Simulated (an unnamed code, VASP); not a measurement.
**InGaSe in VASP and in the unnamed code**

Contents of INCAR:

```
PREC = Accurate ; ENCUT = 500
EDIFF = 1E-7 ; ISMEAR = 0
SIGMA = 0.1 ; LREAL = False
LASPH = True ; NELM = 120
ALGO = Normal ; ISIF = 3
LWAVE = False ; LCHARG = False
GGA = PE ; IBRION = 2
NSW = 100 ; EDIFFG = -0.01
GGA_COMPAT = False ; NELMIN = 4
```

KPOINTS

```
regular mesh
0
Gamma
  12 12 12
```

File POSCAR:

```
InGaSe
1.0
    4.6867824641      0.0000000000      0.0000000000
   -2.3433912321      4.0588726760      0.0000000000
    0.0000000000      0.0000000000      4.2054594947
In Ga Se
1 1 1
Direct
    0.6666666667      0.3333333333      0.0000000000
    0.0000000000      0.0000000000      0.5000000000
    0.3333333333      0.6666666667      0.5000000000
```

Input for the unnamed code:

```yaml
crystal:
  lattice:
    - [4.6867824641, 0.0, 0.0]
    - [-2.3433912321, 4.058872676, 0.0]
    - [0.0, 0.0, 4.2054594947]
  atoms:
    - { symbol: In, position: [0.6666666667, 0.3333333333, 0.0] }
    - { symbol: Ga, position: [0.0, 0.0, 0.5] }
    - { symbol: Se, position: [0.3333333333, 0.6666666667, 0.5] }
basis:
  ecutwfc: "44.1 Ry"
kpoints:
  mp_grid: { grid: [12, 12, 12] }
hamiltonian:
  xc: pbe
scf:
  occupations: { method: gaussian, width: 0.1 }
output:
  forces: true
  eigenvalues: true
  stress: true
relax:
  adjacent_minimum: "off"
  f_tol: 0.01
  max_steps: 80
  cell: { stress_tol: 0.05 }
```

Alike in both runs: task relaxation of cell and atoms; functional PBE; k mesh 12 × 12 × 12; occupations gaussian, width 0.1 eV; no spin polarisation.

```csv
,VASP,unnamed code
version,VASP 6.6.1,unnamed code
potentials or method,"VASP PAW PBE potentials, release 64 (In_d, Ga_d, Se), cutoff 500 eV","scalar-relativistic, plane waves, PAW"
valence electrons in the cell,32,42
```

|  | VASP | unnamed code | unnamed code less VASP |
| --- | --- | --- | --- |
| gap on the k mesh at the Fermi level, each at its own relaxed structure (eV) | none | none | - |
| relaxed volume (Å³/atom) | 26.64 | 26.57 | -0.065 |
| relaxed length of the cell vector where the two differ most (Å) | 4.171 | 4.163 | -0.0080 |

A gap of «none» marks a metal or a gap that the smearing closes. VASP's potentials hold 32 valence electrons a cell and the unnamed code's 42, so a difference there can come from the potentials and not from the codes.

Time and hardware:

|  | VASP | unnamed code |
| --- | --- | --- |
| wall time | not given | 121 s |
| run on | 1 core | 1 thread |
| processor | virtual AMD Turin | Intel Xeon 6975P-C (Granite Rapids) |
| launch command | `mpirun -np 1 vasp_std > vasp.out` | `dft run input.yaml --threads 1 --pin off --max-ram 2560MiB --backend cpu --events-out ev --progress --plain --runs-dir out` |

Each time is that of a single run on a shared host, so it is rough. The unnamed code's time covers its whole relaxation, of 5 steps. The unnamed code was a development build.
